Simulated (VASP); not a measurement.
# NaF (Fm-3m) in VASP: single point with r2SCAN+rVV10

Aim: the single point of NaF with r2SCAN+rVV10.

Program: VASP 6.6.1. These are calculated values, not measurements. Logs are shortened: lines on timing, memory, paths and dates and some standing lists are left out, and cuts for length are marked.

## 1. The cell of the first run

The structure is cubic, space group Fm-3m (No. 225). Conventional cell: a = 4.571 Å, b = 4.571 Å, c = 4.571 Å, α = 90.00°, β = 90.00°, γ = 90.00°. Na (site symmetry m-3m) has 6 F at 2.29 Å within 3.0 Å. Within 3.0 Å of F (site symmetry m-3m) lie 6 Na at 2.29 Å.

## 2. Single point, r2SCAN+rVV10

The input, POSCAR:

```
NaF
1.0
    9.1418584013      0.0000000000      0.0000000000
    0.0000000000      3.2322076870      0.0000000000
    0.0000000000      0.0000000000      3.2320318705
Na F
4 4
Direct
    0.8750000000      0.2500000000      0.2500000000
    0.1250000000      0.7500000000      0.7500000000
    0.6250000000      0.7500000000      0.7500000000
    0.3750000000      0.2500000000      0.2500000000
    0.6250000000      0.2500000000      0.2500000000
    0.3750000000      0.7500000000      0.7500000000
    0.8750000000      0.7500000000     -0.2500000000
    0.1250000000      0.2500000000      1.2500000000
```

The input, INCAR.step1:

```
SYSTEM = NaF
  ALGO = Normal
  EDIFF = 1E-5
  ENCUT = 660
  GGA = PE
  GGA_COMPAT = .FALSE.
  ISMEAR = -1
  LASPH = .TRUE.
  LCHARG = .FALSE.
  LREAL = .FALSE.
  LWAVE = .TRUE.
  NBANDS = 38
  NELM = 120
  PREC = Accurate
  SIGMA = 0.03
```

The input, INCAR.step2:

```
SYSTEM = NaF
  ALGO = Normal
  BPARAM = 11.95
  CPARAM = 0.0093
  EDIFF = 1E-6
  ENCUT = 660
  GGA_COMPAT = .FALSE.
  ISIF = 2
  ISMEAR = -1
  ISTART = 1
  IVDW_NL = 2
  LASPH = .TRUE.
  LCHARG = .FALSE.
  LMIXTAU = .TRUE.
  LREAL = .FALSE.
  LUSE_VDW = .TRUE.
  LWAVE = .FALSE.
  METAGGA = R2SCAN
  NBANDS = 38
  NELM = 120
  PREC = Accurate
  SIGMA = 0.03
```

The input, KPOINTS:

```
k-points
0
G
  4 8 8
  0 0 0
```

Potentials or basis: VASP PAW PBE potentials, release 64 (Na_pv, F).

The run is started by

```sh
$ cat potpaw_PBE.64/Na_pv/POTCAR potpaw_PBE.64/F/POTCAR > POTCAR
$ cp INCAR.step1 INCAR
$ mpirun -np 1 vasp_std > vasp.out
$ cp INCAR.step2 INCAR
$ mpirun -np 1 vasp_std > vasp.out
```

OUTCAR:

```text
SYSTEM = NaF
   BPARAM = 11.95
   EDIFF = 1E-6
   ENCUT = 660
   ISIF = 2
   ISMEAR = -1
   ISTART = 1
   IVDW_NL = 2
   LASPH = .TRUE.
   LREAL = .FALSE.
   METAGGA = R2SCAN
   NELM = 120
   PREC = Accurate

 ion  position               nearest neighbor table
   1  0.875  0.250  0.250-   7 2.29   7 2.29   7 2.29   7 2.29   8 2.29   5 2.29
   2  0.125  0.750  0.750-   8 2.29   8 2.29   8 2.29   8 2.29   6 2.29   7 2.29
   3  0.625  0.750  0.750-   5 2.29   5 2.29   5 2.29   5 2.29   7 2.29   6 2.29
   4  0.375  0.250  0.250-   6 2.29   6 2.29   6 2.29   6 2.29   8 2.29   5 2.29
   5  0.625  0.250  0.250-   3 2.29   3 2.29   3 2.29   3 2.29   4 2.29   1 2.29
   6  0.375  0.750  0.750-   4 2.29   4 2.29   4 2.29   4 2.29   2 2.29   3 2.29
   7  0.875  0.750  0.750-   1 2.29   1 2.29   1 2.29   1 2.29   3 2.29   2 2.29
   8  0.125  0.250  0.250-   2 2.29   2 2.29   2 2.29   2 2.29   4 2.29   1 2.29

  LATTYP: Found a simple orthorhombic cell.
 ALAT       =     3.2320318705
 B/A-ratio  =     1.0000543981
 C/A-ratio  =     2.8285174056

  Lattice vectors:

 A1 = (   0.0000000000,   0.0000000000,  -3.2320318705)
 A2 = (   0.0000000000,   3.2322076870,   0.0000000000)
 A3 = (   9.1418584013,   0.0000000000,   0.0000000000)

Analysis of symmetry for initial positions (statically):
=====================================================================
 Subroutine PRICEL returns following result:

  LATTYP: Found a body centered orthorhombic cell.
 ALAT       =     3.2320318705
 B/A-ratio  =     1.0000543981
 C/A-ratio  =     1.4142587028

  Lattice vectors:

 A1 = (  -2.2854646003,   1.6161038435,  -1.6160159353)
 A2 = (  -2.2854646003,  -1.6161038435,   1.6160159353)
 A3 = (   2.2854646003,   1.6161038435,   1.6160159353)

   4 primitive cells build up your supercell.

 Routine SETGRP: Setting up the symmetry group for a
 simple orthorhombic supercell.

 Subroutine GETGRP returns: Found  8 space group operations
 (whereof  2 operations were pure point group operations)
 out of a pool of  8 trial point group operations.

The static configuration has the point symmetry S_2 .
 The point group associated with its full space group is D_2h.

Analysis of symmetry for dynamics (positions and initial velocities):
=====================================================================
 Subroutine PRICEL returns following result:

  LATTYP: Found a body centered orthorhombic cell.
 ALAT       =     3.2320318705
 B/A-ratio  =     1.0000543981
 C/A-ratio  =     1.4142587028

  Lattice vectors:

 A1 = (  -2.2854646003,   1.6161038435,  -1.6160159353)
 A2 = (  -2.2854646003,  -1.6161038435,   1.6160159353)
 A3 = (   2.2854646003,   1.6161038435,   1.6160159353)

   4 primitive cells build up your supercell.

 Routine SETGRP: Setting up the symmetry group for a
 simple orthorhombic supercell.

 Subroutine GETGRP returns: Found  8 space group operations
 (whereof  2 operations were pure point group operations)
 out of a pool of  8 trial point group operations.

The dynamic configuration has the point symmetry S_2 .
 The point group associated with its full space group is D_2h.

 Subroutine INISYM returns: Found  8 space group operations
 (whereof  2 operations are pure point group operations),
 and found     4 'primitive' translations

----------------------------------------------------------------------------------------

                                     Primitive cell

  volume of cell :      23.8753

  direct lattice vectors                    reciprocal lattice vectors
    -2.285464600  1.616103844 -1.616015935    -0.218773898  0.309386060  0.000000000
    -2.285464600 -1.616103843  1.616015935    -0.218773898  0.000000000  0.309402890
     2.285464600  1.616103843  1.616015935     0.000000000  0.309386060  0.309402890

  length of vectors
     3.232127407  3.232127407  3.232127407     0.378921829  0.378935571  0.437549862

  position of ions in fractional coordinates (direct lattice)
     0.500000000  0.500000000  0.500000000
     0.000000000  0.000000000  0.500000000

  ion indices of the primitive-cell ions
   primitive index   ion index
                 1           1
                 2           5

----------------------------------------------------------------------------------------

 KPOINTS: k-points

Automatic generation of k-mesh.
 Grid dimensions read from file:
 generate k-points for:    4    8    8

 Generating k-lattice:

  Cartesian coordinates                     Fractional coordinates (reciprocal lattice)
     0.027346737  0.000000000  0.000000000     0.250000000  0.000000000  0.000000000
     0.000000000  0.038673257  0.000000000     0.000000000  0.125000000  0.000000000
     0.000000000  0.000000000  0.038675361     0.000000000  0.000000000  0.125000000

  Length of vectors
     0.027346737  0.038673257  0.038675361

  Shift w.r.t. Gamma in fractional coordinates (k-lattice)
     0.000000000  0.000000000  0.000000000

 Subroutine IBZKPT returns following result:
 ===========================================

 Found     75 irreducible k-points:

 Following reciprocal coordinates:
            Coordinates               Weight
  0.000000  0.000000  0.000000      1.000000
  0.250000  0.000000  0.000000      2.000000
  0.500000  0.000000  0.000000      1.000000
  0.000000  0.125000  0.000000      2.000000
  0.250000  0.125000  0.000000      4.000000
  0.500000  0.125000  0.000000      2.000000
[... 16 lines left out ...]
  0.250000  0.250000  0.125000      8.000000
  0.500000  0.250000  0.125000      4.000000
 [... further k-points ...]
   k-points           NKPTS =     75   k-points in BZ     NKDIM =     75   number of bands    NBANDS=     38
   number of dos      NEDOS =    301   number of ions     NIONS =      8
   total plane-waves  NPLWV =  62720
   dimension x,y,z NGX =    80 NGY =   28 NGZ =   28
   dimension x,y,z NGXF=   160 NGYF=   56 NGZF=   56
   ions per type =               4   4
   NGX,Y,Z   is equivalent  to a cutoff of  14.55, 14.40, 14.40 a.u.
   NGXF,Y,Z  is equivalent  to a cutoff of  29.10, 28.80, 28.80 a.u.
 SYSTEM =  NaF
   PREC   = accura    normal or accurate (medium, high low for compatibility)
   ISTART =      1    job   : 0-new  1-cont  2-samecut
   ICHARG =      0    charge: 1-file 2-atom 10-const
   ISPIN  =      1    spin polarized calculation?
   LNONCOLLINEAR =      F non collinear calculations
   LSORBIT =      F    spin-orbit coupling
   LASPH  =      T    aspherical Exc in radial PAW
   ENCUT  =  660.0 eV  48.51 Ry    6.96 a.u.  19.15  6.77  6.77*2*pi/ulx,y,z
   NELM   =    120;   NELMIN=  2; NELMDL=  0     # of ELM steps
   EDIFF  = 0.1E-05   stopping-criterion for ELM
   LREAL  =      F    real-space projection
[... 7 lines left out ...]
   TEBEG  =    0.0;   TEEND  =   0.0 temperature during run
   PSTRESS=    0.0 pullay stress
   NELECT =      56.0000    total number of electrons
   NUPDOWN=      -1.0000    fix difference up-down
   EMIN   =  10.00;   EMAX   =-10.00  energy-range for DOS
   EFERMI =   0.00;   METHOD = LEGACY
   ISMEAR =    -1;   SIGMA  =   0.03  broadening in eV -4-tet -1-fermi 0-gaus
   EFERMI_NEDOS =   21; number of points for ismear=-14 and -15
   IALGO  =     38    algorithm
   IMIX   =      4    mixing-type and parameters
     AMIX     =   0.40;   BMIX     =  1.00
     AMIX_MAG =   1.60;   BMIX_MAG =  1.00
  volume/ion in A,a.u.               =      11.94        80.56
  Fermi-wavevector in a.u.,A,eV,Ry     =   1.370254  2.589404 25.546241  1.877596
  Thomas-Fermi vector in A             =   2.496057
   LORBIT       =      0    0 simple, 1 ext, 2 COOP (PROOUT), +10 PAW based schemes
   METAGGA = R2SCAN    functional components
   LHFCALC =     F    Hartree Fock is set to
   AEXX    =    0.0000 exact exchange contribution
   IVDW_NL    =     2    kernel type
   BPARAM     =11.9500
   IVDW    =     0    specifies the selected vdW correction
   LEPSILON=     F    determine dielectric tensor
   LRPA    =     F    only Hartree local field effects (RPA)
 non-spin polarized calculation
  energy-cutoff  :      660.00
  volume of cell :       95.50
 maximum number of plane-waves:      3732
 NGX is ok and might be reduce to    80

 number of electron      56.0000003 magnetization

 Free energy of the ion-electron system (eV)
  ---------------------------------------------------
  ext. energy  EPLUGINS =         0.00000000
  ---------------------------------------------------
  free energy    TOTEN  =       -48.38590051 eV

  energy without entropy =      -48.38590051  energy(sigma->0) =      -48.38590051

 E-fermi :  -1.8880     XC(G=0): -10.0541

 val. band max:       -2.5617285281   @ k =   0.0000   0.0000   0.0000
 cond. band min:       4.7693072430   @ k =   0.0000   0.0000   0.0000
 fundamental gap:      7.3310357710
 Fermi energy:        -1.8880220421

 k-point     1 :       0.0000    0.0000    0.0000
  band No.  band energies     occupation
      1     -23.0349      2.00000
      2     -23.0349      2.00000
      3     -22.9270      2.00000
      4     -22.6644      2.00000
      5     -22.0485      2.00000
      6     -21.9526      2.00000
[... 30 lines left out ...]
     37      17.4542      0.00000
     38      17.4563      0.00000

 k-point     2 :       0.2500    0.0000    0.0000
  band No.  band energies     occupation
      1     -23.0424      2.00000
      2     -22.9719      2.00000
      3     -22.9526      2.00000
      4     -22.7314      2.00000
      5     -21.9792      2.00000
      6     -21.9504      2.00000
[... 30 lines left out ...]
     37      16.6451      0.00000
     38      16.6626      0.00000
[... 859 lines left out ...]
     37      14.6312      0.00000
     38      16.5529      0.00000

 k-point    24 :       0.5000    0.2500    0.1250
  band No.  band energies     occupation
      1     -23.1314      2.00000
      2     -23.1314      2.00000
      3     -23.0425      2.00000
      4     -23.0425      2.00000
      5     -21.9656      2.00000
      6     -21.9656      2.00000
[... 30 lines left out ...]
     37      15.6436      0.00000
     38      15.6436      0.00000

 [... further k-points ...]

------------------------ aborting loop because EDIFF is reached ----------------------------------------

  FORCE on cell =-STRESS in cart. coord.  units (eV):
  Direction    XX          YY          ZZ          XY          YZ          ZX
  --------------------------------------------------------------------------------------
  -------------------------------------------------------------------------------------
  Total       -0.6048647     -0.6004672     -0.5982474      0.0000000      0.0000000      0.0000000
  in kB      -10.1475094    -10.0737346    -10.0364945      0.0000000      0.0000000      0.0000000
  external PRESSURE =     -10.0859128 kB  Pullay stress =       0.0000000 kB

 VOLUME and BASIS-vectors are now :
 -----------------------------------------------------------------------------
  energy-cutoff  :      660.00
  volume of cell :       95.50
      direct lattice vectors                 reciprocal lattice vectors
     9.141858401  0.000000000  0.000000000     0.109386949  0.000000000  0.000000000
     0.000000000  3.232207687  0.000000000     0.000000000  0.309386060  0.000000000
     0.000000000  0.000000000  3.232031871     0.000000000  0.000000000  0.309402890

 POSITION                                       TOTAL-FORCE (eV/Angst)
 -----------------------------------------------------------------------------------
      7.99913      0.80805      0.80801        -0.000000      0.000000     -0.000000
      1.14273      2.42416      2.42402         0.000000      0.000000     -0.000000
      5.71366      2.42416      2.42402        -0.000000     -0.000000     -0.000000
      3.42820      0.80805      0.80801         0.000000     -0.000000     -0.000000
      5.71366      0.80805      0.80801         0.000000      0.000000      0.000000
      3.42820      2.42416      2.42402        -0.000000     -0.000000      0.000000
      7.99913      2.42416      2.42402         0.000000     -0.000000      0.000000
      1.14273      0.80805      0.80801        -0.000000      0.000000      0.000000
 -----------------------------------------------------------------------------------
    total drift:                                0.000000      0.000000     -0.000000

  FREE ENERGIE OF THE ION-ELECTRON SYSTEM (eV)
  ---------------------------------------------------
  free  energy   TOTEN  =       -48.3859005124 eV

  energy  without entropy=      -48.3859005124  energy(sigma->0) =      -48.38590051
```

Run time: 29 min. Hardware: 1 thread of Intel Xeon 8259CL, shared host; peak memory 0.66 GiB.

Results:

```
Free energy            : -48.3859 eV
Pressure               : -1.0 GPa
Band gap on the k mesh : 7.33 eV
```

Caveat: the PAW data sets were made with another functional, which shifts forces and pressure a little. A k mesh can miss the band edges.
